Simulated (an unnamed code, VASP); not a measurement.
# One calculation of Ge4MoW, two programs

```
Ge Mo W
1.0
     3.57288    0.00000    0.00000
     0.00000    3.57288    0.00000
     0.00000    0.00000    8.80940
Ge Mo W
4 1 1
Direct
  0.00000 0.00000 0.66167
  0.50000 0.50000 0.16167
  0.00000 0.00000 0.33833
  0.50000 0.50000 0.83833
  0.00000 0.00000 0.00000
  0.50000 0.50000 0.50000
```

Alike in both runs: task relaxation of cell and atoms; functional PBE; k mesh 6 × 6 × 2; occupations gaussian, width 0.1 eV; no spin polarisation.

|  | VASP | unnamed code |
| --- | --- | --- |
| version | VASP 6.6.1 | unnamed code |
| potentials or method | VASP PAW PBE potentials, release 64 (Ge_d, Mo_sv, W_sv), cutoff 600 eV | scalar-relativistic, plane waves, PAW |
| valence electrons in the cell | 84 | 84 |

```csv
,VASP,unnamed code,unnamed code less VASP
"gap on the k mesh at the Fermi level, each at its own relaxed structure (eV)",none,none,-
relaxed volume (Å³/atom),15.47,15.42,-0.042
relaxed cell length with the largest relative difference (Å),8.327,8.315,-0.0125
```

A gap of «none» marks a metal or a gap that the smearing closes.

Neither program's run includes spin-orbit coupling. Noted on VASP's run: the volume moved by over 15 %.

How long it took:

- unnamed code: 72 s of wall time on 1 thread of an Intel Xeon at 2.7 GHz, started by `dft run input.yaml --threads 1 --pin off --max-ram 2560MiB --backend cpu --events-out ev --progress --plain --runs-dir out`.

Each time is that of a single run on a shared host, so it is rough. The unnamed code's time covers its whole relaxation, of 6 steps. The unnamed code was a development build. These times show the scale of the cost.
